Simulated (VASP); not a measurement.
# Mo6CO in VASP: notebook, part 2 of 2

VASP 6.6.1. The steps go on from the part before.

**3. Single point, PBE**

Input file INCAR:

```
SYSTEM = Mo6CO
PREC     = Accurate       ! precision mode
ENCUT    = 520            ! plane-wave cutoff, eV
EDIFF    = 1E-6           ! SCF threshold, eV
ISMEAR   = 0              ! smearing method
SIGMA    = 0.1            ! smearing width, eV
LREAL    = .False.        ! projectors in reciprocal space
LASPH    = .True.         ! aspherical terms in the spheres
NELM     = 100            ! most SCF steps
ALGO     = Normal         ! electronic algorithm
ISIF     = 2              ! what is computed and relaxed
LWAVE    = .False.        ! write WAVECAR
LCHARG   = .False.        ! write CHGCAR
LDIPOL   = .True.       
IDIPOL   = 3            
DIPOL    = 0.5 0.5 0.331
GGA      = PE             ! functional
NBANDS   = 57             ! bands
```

Input file KPOINTS:

```
Automatic mesh
0
Gamma
  6 6 1
  0 0 0
```

Input file POSCAR:

```
Mo6CO
1.0
    4.4695355114      0.0000000000      0.0000000000
   -2.2347677557      3.8707312960      0.0000000000
    0.0000000000      0.0000000000     22.2594351375
Mo C O
6 1 1
Direct
    0.6666666667      0.3333333333      0.1796990793
    0.3333333333      0.6666666667      0.2206857490
    0.0000000000      0.0000000000      0.2616724188
    0.6666666667      0.3333333333      0.2990140341
    0.3333333333      0.6666666667      0.3355214634
    0.0000000000      0.0000000000      0.3710532224
    0.1666666667      0.3333333333      0.4910023579
    0.3165091527      0.6330183053      0.4910023579
```

Potentials or basis: VASP PAW PBE potentials, release 64 (Mo_sv, C, O).

Run with:

```
cat potpaw_PBE.64/Mo_sv/POTCAR potpaw_PBE.64/C/POTCAR potpaw_PBE.64/O/POTCAR > POTCAR
mpirun -np 1 vasp_std > vasp.out
```

Run time: 6.6 min. Hardware: 1 thread of Intel Xeon 6975P-C (Granite Rapids), shared host; peak memory 0.63 GiB.

The run converged. Its results:

```
Free energy            : -73.5535 eV
Largest force          : 1.669 eV/Å
Band gap on the k mesh : zero (bands 47 and 48 overlap by 0.06 eV)
```

Forces on the atoms (eV/Å):
```
Mo   0.000 -0.017  1.440
Mo   0.000 -0.018 -0.071
Mo   0.000  0.005 -1.669
Mo   0.000  0.016 -0.237
Mo   0.000 -0.007  0.047
Mo   0.000  0.108  0.574
C    0.000  0.884 -0.561
O    0.000 -0.969  0.477
```

Levels at points of the mesh, in eV from the Fermi level:
```
           k point  band 43  band 44  band 45  band 46  band 47  band 48  band 49  band 50  band 51  band 52
(0.00, 0.00, 0.00)    -1.25    -1.25    -1.23    -1.23    -0.90     0.11     0.80     0.92     1.17     1.18
(0.50, 0.00, 0.00)    -1.45    -1.27    -0.68    -0.29    -0.01     0.04     0.17     0.61     1.01     1.29
(0.00, 0.50, 0.00)    -1.45    -1.24    -0.67    -0.33     0.02     0.04     0.08     0.67     1.00     1.27
```

**4. Single point, PBE**

Input file INCAR:

```
SYSTEM = Mo6CO
ALGO = Normal
DIPOL = 0.5 0.5 0.328
EDIFF = 1E-6
ENCUT = 520
GGA = PE
IDIPOL = 3
ISIF = 2
ISMEAR = 0
LASPH = .TRUE.
LCHARG = .FALSE.
LDIPOL = .TRUE.
LREAL = .FALSE.
LWAVE = .FALSE.
NBANDS = 57
NELM = 60
PREC = Accurate
SIGMA = 0.1
```

Input file KPOINTS:

```
k-points
0
G
  6 6 1
  0 0 0
```

POSCAR: that of step 3 with these lines changed.

```diff
@@ -14,3 +14,3 @@
     0.0000000000      0.0000000000      0.3710532224
-    0.1666666667      0.3333333333      0.4910023579
-    0.3165091527      0.6330183053      0.4910023579
+    0.1666666667      0.3333333333      0.4537147989
+    0.1666666667      0.3333333333      0.5058275319
```

Potentials or basis: VASP PAW PBE potentials, release 64 (Mo_sv, C, O).

Run with:

```
cat potpaw_PBE.64/Mo_sv/POTCAR potpaw_PBE.64/C/POTCAR potpaw_PBE.64/O/POTCAR > POTCAR
mpirun -np 1 vasp_std > vasp.out
```

OUTCAR:

```text
SYSTEM = Mo6CO
   EDIFF = 1E-6
   ENCUT = 520
   GGA = PE
   ISIF = 2
   ISMEAR = 0
   LASPH = .TRUE.
   LREAL = .FALSE.
   NELM = 60
   PREC = Accurate

 ion  position               nearest neighbor table
   1  0.667  0.333  0.180-   4 2.66   2 2.74   2 2.74   2 2.74   3 3.16   3 3.16   3 3.16
   2  0.333  0.667  0.221-   5 2.56   1 2.74   1 2.74   1 2.74   3 2.74   3 2.74   3 2.74   4 3.11
                             4 3.11   4 3.11
   3  0.000  0.000  0.262-   6 2.43   4 2.71   4 2.71   4 2.71   2 2.74   2 2.74   2 2.74   5 3.06
                             5 3.06   5 3.06   1 3.16   1 3.16   1 3.16
   4  0.667  0.333  0.299-   1 2.66   5 2.71   5 2.71   5 2.71   3 2.71   3 2.71   3 2.71   6 3.04
                             6 3.04   6 3.04   2 3.11   2 3.11   2 3.11
   5  0.333  0.667  0.336-   2 2.56   6 2.70   6 2.70   6 2.70   4 2.71   4 2.71   4 2.71   3 3.06
[... 996 lines left out ...]
  energy-cutoff  :      520.00
  volume of cell :      385.10
      direct lattice vectors                 reciprocal lattice vectors
     4.469535511  0.000000000  0.000000000     0.223736896  0.129174557  0.000000000
    -2.234767756  3.870731296  0.000000000     0.000000000  0.258349114  0.000000000
     0.000000000  0.000000000 22.259435137     0.000000000  0.000000000  0.044924770

 POSITION                                       TOTAL-FORCE (eV/Angst)
 -----------------------------------------------------------------------------------
      2.23477      1.29024      4.00000        -0.000000     -0.073763      1.661065
     -0.00000      2.58049      4.91234         0.000000     -0.094192     -0.375364
      0.00000      0.00000      5.82468         0.000000      0.171308     -2.051465
      2.23477      1.29024      6.65588         0.000000      0.050600     -0.636104
     -0.00000      2.58049      7.46852         0.000000      0.104230      0.609399
      0.00000      0.00000      8.25944        -0.000000      0.387454      1.656360
      0.00000      1.29024     10.09944         0.000000     -1.178904     -1.327338
      0.00000      1.29024     11.25944         0.000000      0.633266      0.463448
 -----------------------------------------------------------------------------------
    total drift:                               -0.000001      0.000017     -0.000492

  FREE ENERGIE OF THE ION-ELECTRON SYSTEM (eV)
  ---------------------------------------------------
  free  energy   TOTEN  =       -74.5640916371 eV

  energy  without entropy=      -74.5258457037  energy(sigma->0) =      -74.54496867

 vacuum level on the upper side and lower side of the slab         5.340         3.761
```

OSZICAR:

```text
N       E                     dE             d eps       ncg     rms          rms(c)
DAV:   1     0.895236757471E+03    0.89524E+03   -0.57743E+04  1994   0.144E+03
DAV:   2    -0.350021835115E+02   -0.93024E+03   -0.90767E+03  1720   0.408E+02
DAV:   3    -0.790142195630E+02   -0.44012E+02   -0.42518E+02  1847   0.762E+01
[... 22 lines left out ...]
DAV:  26    -0.745640697276E+02   -0.26753E-04   -0.62635E-06  1468   0.103E-02    0.574E-03
DAV:  27    -0.745640819233E+02   -0.12196E-04   -0.39174E-06  1388   0.768E-03    0.118E-03
DAV:  28    -0.745640879959E+02   -0.60726E-05   -0.58464E-07  1156   0.278E-03    0.107E-03
DAV:  29    -0.745640902067E+02   -0.22108E-05   -0.18956E-07  1068   0.153E-03    0.532E-04
DAV:  30    -0.745640912636E+02   -0.10569E-05   -0.91144E-08  1028   0.937E-04    0.267E-04
DAV:  31    -0.745640916371E+02   -0.37345E-06   -0.33103E-08   964   0.610E-04
   1 F= -.74564092E+02 E0= -.74544969E+02  d E =-.382459E-01
```

stdout:

```text
POSCAR found type information on POSCAR MoC O
 POSCAR found :  3 types and       8 ions
 scaLAPACK will be used
 LDA part: xc-table for (Slater+PW92), standard interpolation
 POSCAR, INCAR and KPOINTS ok, starting setup
 FFT: planning ... GRIDC
 FFT: planning ... GRID_SOFT
 FFT: planning ... GRID
 WAVECAR not read
 entering main loop
```

It took 7.2 min on 1 thread of Intel Xeon 6975P-C (Granite Rapids), shared host; peak memory 0.64 GiB.

Results:

| Item | Value |
| --- | --- |
| Free energy | -74.5641 eV |
| Largest force | 2.059 eV/Å |
| Band gap on the k mesh | 0.01 eV (least direct gap 0.07 eV) |

Forces in eV/Å, atoms in the order of the input:
```
Mo   0.000 -0.074  1.661
Mo   0.000 -0.094 -0.375
Mo   0.000  0.171 -2.051
Mo   0.000  0.051 -0.636
Mo   0.000  0.104  0.609
Mo   0.000  0.387  1.656
C    0.000 -1.179 -1.327
O    0.000  0.633  0.463
```

Caveat: the smearing spreads over this small gap.

**5. The runs side by side**

| cell | gap on the mesh (eV) | largest force (eV/Å) |
| --- | --- | --- |
| as given, atomic positions A | none | 4.87 |
| as given, atomic positions B | none | 1.67 |
| as given, atomic positions C | 0.01 | 2.06 |

Alike in all rows: task single point; level PBE; potentials or basis VASP PAW PBE potentials, release 64 (Mo_sv, C, O); no spin polarisation; k mesh 6 × 6 × 1; cutoff (eV) 520; smearing gaussian 0.1 eV.

Caveats: the smearing spreads over this small gap (at least some runs).

Total energies depend on the potentials used, so only differences within one code and one set of settings carry meaning.
